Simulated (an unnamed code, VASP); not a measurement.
Two plane-wave programs on AgAu

INCAR

```
PREC = Accurate
ENCUT = 520
EDIFF = 1E-8
ISMEAR = -1
SIGMA = 0.05
LREAL = F
LASPH = T
NELM = 60
ALGO = Normal
ISIF = 2
LWAVE = F
LCHARG = F
GGA = CA
LEFG = T
NBANDS = 18
```

The input KPOINTS:

```
Automatic mesh
0
Gamma
  14 14 14
```

File POSCAR:

```
AgAu
1.0
    1.4575878671      0.8415387474      4.7306410783
   -1.4575878671      0.8415387474      4.7306410783
    0.0000000000     -1.6830774949      4.7306410783
Ag Au
1 1
Direct
    0.0000000000      0.0000000000      0.0000000000
    0.5000000000      0.5000000000      0.5000000000
```

Input for the unnamed code:

```yaml
crystal:
  lattice:
    - [1.4575878671, 0.8415387474, 4.7306410783]
    - [-1.4575878671, 0.8415387474, 4.7306410783]
    - [0.0, -1.6830774949, 4.7306410783]
  atoms:
    - { symbol: Ag, position: [0.0, 0.0, 0.0] }
    - { symbol: Au, position: [0.5, 0.5, 0.5] }
kpoints:
  mp_grid: { grid: [14, 14, 14] }
  band_path:
    path:
      - [0.0, 0.0, 0.0]
      - [0.5, 0.5, 0.5]
      - [0.8122365143, 0.1877634857, 0.5]
      - [0.5, -0.1877634857, 0.1877634857]
      - [0.5, 0.0, 0.0]
      - [0.0, 0.0, 0.0]
      - [0.3438817429, -0.3438817429, 0.0]
      - [0.6561182571, 0.0, 0.3438817429]
      - [0.5, 0.0, 0.5]
    npoints: 6
scf:
  occupations: { method: fermi_dirac, width: 0.05 }
hamiltonian:
  xc: lda
  pseudopotentials: { kind: paw }
output:
  forces: true
  stress: true
  eigenvalues: true
  efg: { contact_densities: true }
  populations: true
```

Change from the starting cell: volume scaled by 1, PAW files.

Alike in both runs: task electric field gradients; functional LDA; k mesh 14 × 14 × 14; occupations fermi-dirac, width 0.05 eV; no spin polarisation.

|  | VASP | unnamed code |
| --- | --- | --- |
| version | VASP 6.6.1 | unnamed code |
| potentials or method | VASP PAW LDA potentials, release 64 (Ag, Au) | PAW with the unnamed code's default frozen-core files, scalar-relativistic |
| plane-wave cutoff (eV) | 520 | 420 |
| valence electrons in the cell | 22 | 38 |

```tsv
	VASP	unnamed code	unnamed code less VASP
pressure (GPa)	-8.9	-9.2	-0.26
traceless stress, the component that is largest in VASP (GPa)	-0.22	-0.20	+0.020
size of Vzz on the site where it differs most (V/Å²)	62.7	58.0	-4.72
```

LDA's correlation is that of Perdew and Zunger in VASP and of Perdew and Wang (1992) in the unnamed code. VASP's potentials hold 22 valence electrons a cell and the unnamed code's 38, so a difference there can come from the potentials and not from the codes.

Spin-orbit coupling is off throughout.

Cost of the runs:

- unnamed code: 7.2 s of wall time on 1 thread of an Intel Xeon 6975P-C (Granite Rapids), started by `dft run input.yaml --threads 1 --pin off --max-ram 2048MiB --backend cpu --events-out ev --progress --plain --runs-dir out`.

Each run was timed once on a host shared with other jobs, which can slow it. A run may also have computed things that aren't shown. The unnamed code was a development build. These times show the scale of the cost.
